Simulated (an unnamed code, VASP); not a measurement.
# Two plane-wave programs on Ni

```xyz
2
Lattice="0.0000 2.4535 2.4535 2.4535 0.0000 2.4535 2.4535 2.4535 0.0000" Properties=species:S:1:pos:R:3 pbc="T T T"
Ni    0.6134    0.6134    0.6134
Ni    4.2936    4.2936    4.2936
```

Alike in both runs: task relaxation of cell and atoms; functional PBE; k mesh 11 × 11 × 11; occupations fermi-dirac, width 0.05 eV; collinear spin.

```csv
,VASP,unnamed code
version,VASP 6.6.1,unnamed code
potentials or method,"VASP PAW PBE potentials, release 64 (Ni)","plane waves (420 eV) with PAW, scalar-relativistic"
plane-wave cutoff (eV),600,420
valence electrons in the cell,20,36
```

```csv
,VASP,unnamed code,unnamed code less VASP
net moment per atom (μB),0.80,0.81,+0.011
size of the moment on the site where the two differ most (μB),0.80,0.85,+0.042
relaxed volume (Å³/atom),16.57,16.58,+0.013
relaxed length of the cell vector where the two differ most in proportion (Å),3.605,3.606,+0.0010
```

Site moments also hang on the region over which each program counts them. VASP's potentials hold 20 valence electrons a cell and the unnamed code's 36, so a difference there can come from the potentials and not from the codes.
